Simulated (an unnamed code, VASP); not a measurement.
Ca8CO in VASP and in the unnamed code

```
Ca C O
1.0
     7.81324    0.00000    0.00000
    -3.90662    6.76646    0.00000
     0.00000    0.00000   21.14775
Ca C O
8 1 1
Cartesian
  1.9533 1.1277 4.0000
  0.0000 4.5110 4.0000
  5.8599 1.1277 4.0000
  3.9066 4.5110 4.0000
  0.0000 2.2555 6.9977
  -1.9533 5.6387 6.9977
  3.9066 2.2555 6.9977
  1.9533 5.6387 6.9977
  3.9066 0.0000 8.2777
  3.9066 0.0000 9.4277
```

Alike in both runs: task single point; functional PBE; k mesh 6 × 6 × 1; occupations gaussian, width 0.1 eV; no spin polarisation.

|  | VASP | unnamed code |
| --- | --- | --- |
| version | VASP 6.6.1 | unnamed code |
| potentials or method | VASP PAW PBE potentials, release 64 (Ca_sv, C, O) | scalar-relativistic, plane waves, PAW |
| plane-wave cutoff (eV) | 520 | 420 |
| valence electrons in the cell | 90 | 90 |

The unnamed code gave:

```
gap on the k mesh at the Fermi level (eV) : none
rms of the force components (eV/Å)        : 1.053
```

Q: Which values does VASP return?

A: gap on the k mesh at the Fermi level (eV): none; rms of the force components (eV/Å): 1.275.

Atom by atom the forces differ by 0.223 eV/Å (rms over components). A gap of «none» marks a metal or a gap that the smearing closes. With one functional, cell and mesh, what is left measures potentials, basis and numerics.

Noted on VASP's run: the standard files for N, O and F lose accuracy on very short bonds.

Run times:

- unnamed code: 6.7 s of wall time on 4 threads of an AMD EPYC 9B14 (Zen 4), started by `dft run input.yaml --threads 4 --pin off --max-ram 12288MiB --backend cpu --events-out ev --progress --plain --runs-dir out`.

Each run was timed once on a host shared with other jobs, which can slow it. A run may also have computed things that aren't shown. The unnamed code was a development build.
